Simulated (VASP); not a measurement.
Here is a VASP 6.6.1 calculation.

The input POSCAR:

```
K2IBr
1.0
    2.4182725708      1.3961903197      7.9198857774
   -2.4182725708      1.3961903197      7.9198857774
    0.0000000000     -2.7923806394      7.9198857774
Br I K
1 1 2
Direct
    1.0000000000      0.0000000000      0.0000000000
    0.5000000000      0.5000000000      0.5000000000
    0.2558971245      0.2558971245      0.2558971245
    0.7441028755      0.7441028755      0.7441028755
```

File INCAR.step1:

```
ALGO = Normal ; EDIFF = 1E-5
ENCUT = 520 ; GGA = PE
ISIF = 2 ; ISMEAR = 0
KPAR = 2 ; LASPH = T
LCHARG = F ; LREAL = F
LWAVE = T ; NBANDS = 24
NELM = 80 ; PREC = Accurate
SIGMA = 0.01
```

File INCAR.step2:

```
ALGO = Normal ; EDIFF = 1E-6
ENCUT = 520 ; GGA = PE
HFSCREEN = 0.2079 ; ISIF = 2
ISMEAR = 0 ; ISTART = 1
KPAR = 2 ; LASPH = T
LCHARG = F ; LHFCALC = T
LREAL = F ; LWAVE = F
NBANDS = 24 ; NELM = 80
PREC = Accurate ; PRECFOCK = Normal
SIGMA = 0.01
```

File KPOINTS:

```
k-points
0
Gamma
  4 4 4
```

Potentials or basis: VASP PAW PBE potentials, release 64 (Br, I, K_sv).

Launch:

```bash
$ cat potpaw_PBE.64/Br/POTCAR potpaw_PBE.64/I/POTCAR potpaw_PBE.64/K_sv/POTCAR > POTCAR
$ cp INCAR.step1 INCAR
$ mpirun -np 2 vasp_std > vasp.out
$ cp INCAR.step2 INCAR
$ mpirun -np 2 vasp_std > vasp.out
```

What does it give for the band gap on the k mesh?

4.84 eV.

Predict the largest force.

0.012 eV/Å.

Predict the pressure.

0.4 GPa.

Forces on the atoms (eV/Å):
```
Br   0.000  0.000  0.000
I    0.000  0.000  0.000
K    0.000  0.000 -0.012
K    0.000  0.000  0.012
```

Caveat: the PAW data sets were made with another functional, which shifts forces and pressure a little; spin-orbit coupling is left out, which moves the levels of the heavy elements. A k mesh can miss the band edges.

Cost: the HSE06 single point behind this (4 atoms in its input) needed 2.6 h on 2 MPI ranks of AMD EPYC 7R43 (Zen 3). The host was shared with other jobs.
